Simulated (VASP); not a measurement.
A run of VASP 6.6.1 is set up as follows.

The input INCAR:

```
SYSTEM = Zr12H
PREC     = Accurate       ! precision mode
ENCUT    = 520            ! plane-wave cutoff, eV
EDIFF    = 1E-6           ! SCF threshold, eV
ISMEAR   = -1             ! smearing method
SIGMA    = 0.1            ! smearing width, eV
LREAL    = .False.        ! projectors in reciprocal space
LASPH    = .True.         ! aspherical terms in the spheres
NELM     = 80             ! most SCF steps
ALGO     = Normal         ! electronic algorithm
ISIF     = 2              ! what is computed and relaxed
LWAVE    = .False.        ! write WAVECAR
LCHARG   = .False.        ! write CHGCAR
GGA      = PS             ! functional
NBANDS   = 84             ! bands
```

Contents of KPOINTS:

```
Automatic mesh
0
Gamma
  4 3 4
  0 0 0
```

Contents of POSCAR:

```
Zr12H
1.0
    6.4600000000      0.0000000000      0.0000000000
   -4.8450000000      8.3917860000      0.0000000000
    0.0000000000      0.0000000000      5.1453900000
Zr H
12 1
Direct
    0.0031092156      0.0017470655     -0.0048258733
    0.1651200693      0.2208544164      0.4948386808
    0.0007660288      0.3319299372     -0.0027916251
    0.1603562473      0.5477769571      0.4970596981
   -0.0066728018      0.6630211972      0.0059097561
    0.1608814274      0.8920132139      0.4965996747
    0.5054596238      0.0058621609      0.0036617244
    0.6675524893      0.2239362396      0.5004112419
    0.4989455580      0.3327961414      0.0016890848
    0.6635290603      0.5531056202      0.5042432158
    0.5019958584      0.6646966450      0.0038809497
    0.6795434437      0.8932389363      0.4950752032
    0.3329925781      0.7793091959     -0.0845343113
```

Potentials or basis: VASP PAW PBE potentials, release 64 (Zr_sv, H).

The run is started by

```bash
$ cat potpaw_PBE.64/Zr_sv/POTCAR potpaw_PBE.64/H/POTCAR > POTCAR
$ mpirun -np 1 vasp_std > vasp.out
```

Question: Estimate the largest force.

Answer: 0.396 eV/Å.

Question: Predict the band gap on the k mesh.

Answer: Zero (an odd number of electrons rules out a gap without spin polarisation).

Question: Predict the pressure.

Answer: -1.6 GPa.

Forces in eV/Å, atoms in the order of the input:
```
Zr  -0.012  0.024  0.009
Zr  -0.007 -0.010  0.003
Zr  -0.010  0.007  0.024
Zr  -0.012 -0.003  0.021
Zr   0.023  0.006  0.053
Zr   0.000 -0.006  0.004
Zr   0.005 -0.020  0.044
Zr   0.014  0.009  0.040
Zr   0.012  0.014  0.049
Zr   0.006  0.001  0.068
Zr  -0.011 -0.014  0.066
Zr  -0.010  0.009  0.015
H    0.002 -0.017 -0.396
```

Caveat: the PAW data sets were made with another functional, which shifts forces and pressure a little.

The PBEsol single point behind this (13 atoms in its input) took 14 min of wall time on one MPI rank of Intel Xeon Platinum 8259CL (Skylake/Cascade Lake). The host was shared with other jobs, which can slow a run.
